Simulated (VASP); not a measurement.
Crystal: TiSe.

```
CELL_PARAMETERS angstrom
3.55900 0.00000 0.00000
-1.77950 3.08218 0.00000
0.00000 0.00000 6.22000
ATOMIC_POSITIONS crystal
Ti 0.00000 0.00000 0.00000
Ti 0.00000 0.00000 0.50000
Se 0.33333 0.66667 0.25000
Se 0.66667 0.33333 0.75000
```

| Item | Value |
| --- | --- |
| Program | VASP 6.6.1 |
| Task | relaxation of volume and atoms at fixed shape |
| Functional | LDA |
| Potentials or basis | VASP PAW LDA potentials, release 64 (Ti_sv, Se) |
| Cutoff | 500 eV |
| k mesh | 6 × 6 × 3 |
| Occupations | methfessel-paxton, width 0.02 eV |
| Spin | no spin polarisation |

At the start: pressure -3.9 GPa; volume 17.06 Å³/atom.

**Question.** Where does the relaxation end?

**Answer.** Over 3 steps the energy falls by 6.5 meV/atom and the volume is 16.54 Å³/atom (-3.0 %); space group P6_3/mmc (No. 194, to 0.1 Å) before and after.

The path:
| step | energy change (eV) | largest force (eV/Å) | pressure (GPa) | volume (Å³) |
| --- | --- | --- | --- | --- |
| 1 | 0.0000 | 0.0000 | -3.88 | 68.23 |
| 2 | -0.0016 | 0.0000 | 4.17 | 64.23 |
| 3 | -0.0259 | 0.0000 | -0.03 | 66.15 |

Final structure:
```xyz
4
Lattice="3.5225 0.0000 0.0000 -1.7613 3.0506 0.0000 0.0000 0.0000 6.1563" Properties=species:S:1:pos:R:3 pbc="T T T"
Ti    0.0000    0.0000    0.0000
Ti    0.0000    0.0000    3.0781
Se    0.0000    2.0337    1.5391
Se    1.7613    1.0169    4.6172
```

The LDA cell relaxation behind this (4 atoms in its input) took 78 s (wall time) on one MPI rank of Intel Xeon 8481C. Command: `mpirun -np 1 vasp_std > vasp.out`. The host was shared, so the time is rough.
